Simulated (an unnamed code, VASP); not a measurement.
HfO2 in VASP and in the unnamed code

The input INCAR:

```
PREC     = Accurate       # precision mode
ENCUT    = 520            # plane-wave cutoff, eV
EDIFF    = 1E-6           # SCF threshold, eV
ISMEAR   = -1             # smearing method
SIGMA    = 0.02           # smearing width, eV
LREAL    = F              # projectors in reciprocal space
LASPH    = T              # aspherical terms in the spheres
NELM     = 80             # most SCF steps
ALGO     = Normal         # electronic algorithm
ISIF     = 2              # what is computed and relaxed
LWAVE    = F              # write WAVECAR
LCHARG   = T              # write CHGCAR
LDIPOL   = T            
IDIPOL   = 3            
DIPOL    = 0.5 0.5 0.303
GGA      = PE             # functional
LELF     = T              # ELF
LVHAR    = T            
LVACPOTAV= T            
NBANDS   = 18             # bands
```

File KPOINTS:

```
regular mesh
0
Gamma
  12 12 1
```

Contents of POSCAR:

```
HfO2
1.0
    2.9721009274      0.0000000000      0.0000000000
   -1.4860504637      2.5739149058      0.0000000000
    0.0000000000      0.0000000000     29.6840926408
Hf O
1 2
Direct
    0.3333333333      0.6666666667      0.3031926934
    0.6666666667      0.3333333333      0.3428069087
    0.6666666667      0.3333333333      0.2635784781
```

Input for the unnamed code:

```yaml
crystal:
  lattice:
    - [2.9721009274, 0.0, 0.0]
    - [-1.4860504637, 2.5739149058, 0.0]
    - [0.0, 0.0, 29.6840926408]
  atoms:
    - { symbol: Hf, position: [0.3333333333, 0.6666666667, 0.3031926934] }
    - { symbol: O, position: [0.6666666667, 0.3333333333, 0.3428069087] }
    - { symbol: O, position: [0.6666666667, 0.3333333333, 0.2635784781] }
  periodic: [true, true, false]
kpoints:
  mp_grid: { grid: [12, 12, 1] }
  band_path:
    path:
      - [0.0, 0.0, 0.0]
      - [0.5, 0.0, 0.0]
      - [0.3333333333, 0.3333333333, 0.0]
      - [0.2333333333, 0.2333333333, 0.0]
      - [0.151042, 0.151042, 0.0]
    npoints: 1
hamiltonian:
  xc: pbe
scf:
  occupations: { method: fermi_dirac, width: 0.02 }
  n_extra_bands: 4
output:
  forces: true
  stress: true
  eigenvalues: true
  write_density: true
  write_potential: true
  elf: true
  volumetric_format: npy
```

Change from the starting cell: hydrostatic strain -4.0%.

Alike in both runs: task single point; functional PBE; k mesh 12 × 12 × 1; occupations fermi-dirac, width 0.02 eV; no spin polarisation.

|  | VASP | unnamed code |
| --- | --- | --- |
| version | VASP 6.6.1 | unnamed code |
| potentials or method | VASP PAW PBE potentials, release 64 (Hf_pv, O) | plane waves, PAW |
| plane-wave cutoff (eV) | 520 | 420 |
| valence electrons in the cell | 22 | 38 |

|  | VASP | unnamed code | unnamed code less VASP |
| --- | --- | --- | --- |
| gap on the k mesh at the Fermi level (eV) | 2.26 | 2.29 | +0.034 |
| rms of the force components (eV/Å) | 0.159 | 0.234 | +0.0754 |

Atom by atom the forces differ by 0.075 eV/Å (rms over components). With one functional, cell and mesh, what is left measures potentials, basis and numerics. VASP's potentials hold 22 valence electrons a cell and the unnamed code's 38, so a difference there can come from the potentials and not from the codes. The unnamed code's warnings: xc potential rough in thin density.

Spin-orbit coupling is off throughout.

Run times:

- unnamed code: 5.1 s of wall time on 2 threads of an AMD EPYC 7R13 (Zen 3), started by `dft run input.yaml --threads 2 --pin off --max-ram 20275MiB --backend cpu --events-out ev --progress --plain --runs-dir out`.

Each run was timed once on a host shared with other jobs, which can slow it. A time includes anything else that the run computed. The unnamed code was a development build.
